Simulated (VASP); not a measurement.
## PbSe: single point with PBE

Crystal: PbSe.

```xyz
2
Lattice="0.0000 3.4232 3.4232 3.4232 0.0000 3.4232 3.4232 3.4232 0.0000" Properties=species:S:1:pos:R:3 pbc="T T T"
Pb    0.0000    0.0000    0.0000
Se    1.7116    1.7116    1.7116
```

```json
{"Program": "VASP 6.6.1", "Task": "single point", "Functional": "PBE", "Potentials or basis": "VASP PAW PBE potentials, release 64 (Pb_d, Se)", "Cutoff": "500 eV", "k mesh": "2 × 2 × 2", "Occupations": "gaussian, width 0.01 eV", "Spin": "no spin polarisation"}
```

| Property | Result |
| --- | --- |
| Pressure | -0.3 GPa |
| Band gap on the k mesh | 1.17 eV, direct |

Levels at points of the mesh, in eV from the valence-band top:
```csv
k point,band 8,band 9,band 10,band 11,band 12,band 13
"(0.00, 0.00, 0.00)",-1.10,-1.10,-1.10,2.64,2.64,2.64
"(0.50, 0.00, 0.00)",-1.63,-1.63,-1.49,3.40,3.40,4.18
"(0.50, 0.50, 0.00)",-2.32,-2.32,0.00,1.17,5.38,5.38
```

Wall time 14 s on 1 thread of Intel Xeon 8259CL, with other jobs on the host, peak memory 0.2 GiB.

Caveat: the k points lie up to 0.79 Å⁻¹ apart; spin-orbit coupling is left out, which moves the levels of the heavy elements. A k mesh can miss the band edges.
